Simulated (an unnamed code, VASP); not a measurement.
# Two plane-wave programs on Gd

Contents of INCAR:

```
PREC = Accurate
ENCUT = 520
EDIFF = 1E-6
ISMEAR = 1
SIGMA = 0.01
LREAL = False
LASPH = True
NELM = 150
ALGO = Normal
ISIF = 2
LWAVE = False
LCHARG = True
ISPIN = 2
MAGMOM = 7.214 7.214
LORBIT = 11
LMAXMIX = 6
GGA = CA
LELF = True
LVHAR = True
NBANDS = 29
```

KPOINTS

```
Automatic mesh
0
Gamma
  10 10 6
```

The input POSCAR:

```
Gd
1.0
    3.4841536640      0.0000000000      0.0000000000
   -1.7420768320      3.0173655837      0.0000000000
    0.0000000000      0.0000000000      5.5867162136
Gd
2
Direct
    0.3333333333      0.6666666667      0.2500000000
    0.6666666667      0.3333333333      0.7500000000
```

Input for the unnamed code:

```yaml
crystal:
  lattice:
    - [3.484153664, 0.0, 0.0]
    - [-1.742076832, 3.0173655837, 0.0]
    - [0.0, 0.0, 5.5867162136]
  atoms:
    - { symbol: Gd, position: [0.3333333333, 0.6666666667, 0.25], spin: 7.214 }
    - { symbol: Gd, position: [0.6666666667, 0.3333333333, 0.75], spin: 7.214 }
hamiltonian:
  xc: lda
  pseudopotentials:
    kind: paw
    paw:
      Gd: "pseudopotentials/Gd.paw"
basis:
  ecutwfc: 420
  fft_grid_basis: typed
kpoints:
  mp_grid: { grid: [10, 10, 6], shift: [0, 0, 0] }
magnetization:
  spin_polarized: true
scf:
  occupations: { method: cold, width: 0.01 }
  lower_state_search: "off"
output:
  stress: true
  write_density: true
  write_potential: true
  elf: true
  volumetric_format: npy
```

Alike in both runs: task single point; functional LDA; k mesh 10 × 10 × 6; collinear spin.

|  | VASP | unnamed code |
| --- | --- | --- |
| version | VASP 6.6.1 | unnamed code |
| potentials or method | VASP PAW PBE potentials, release 64 (Gd) | plane waves (420 eV) with PAW, scalar-relativistic |
| plane-wave cutoff (eV) | 520 | 420 |
| occupations | methfessel-paxton of order 1, width 0.01 eV | cold, width 0.01 eV |
| valence electrons in the cell | 36 | 36 |

The unnamed code gave:

- pressure (GPa): 0.1
- traceless stress, the component that is largest in VASP (GPa): -0.11
- net moment per atom (μB): 7.50
- size of the moment on the site where the two differ most (μB): 7.26

Which values does VASP return?

Pressure (GPa): 0.1; traceless stress, the component that is largest in VASP (GPa): 0.14; net moment per atom (μB): 7.36; size of the moment on the site where the two differ most (μB): 6.91.

The net moments are unlike, so the other rows may belong to different states. VASP's potentials were made for PBE, not for LDA, and the unnamed code warns of the same on its side. LDA's correlation is that of Perdew and Zunger in VASP and of Perdew and Wang (1992) in the unnamed code. Site moments also hang on the region over which each program counts them. The unnamed code's warnings: stability check not made.

Spin-orbit coupling is off throughout.

Cost of the runs:

- unnamed code: 14 s of wall time on 2 threads of an Arm Neoverse V1, started by `dft run input.yaml --threads 2 --pin off --max-ram 5120MiB --backend cpu --events-out ev --progress --plain --runs-dir out`.

Each run was timed once on a shared host, so it is rough. A run may also have computed things that aren't shown. The unnamed code was a development build. These times show the scale of the cost.
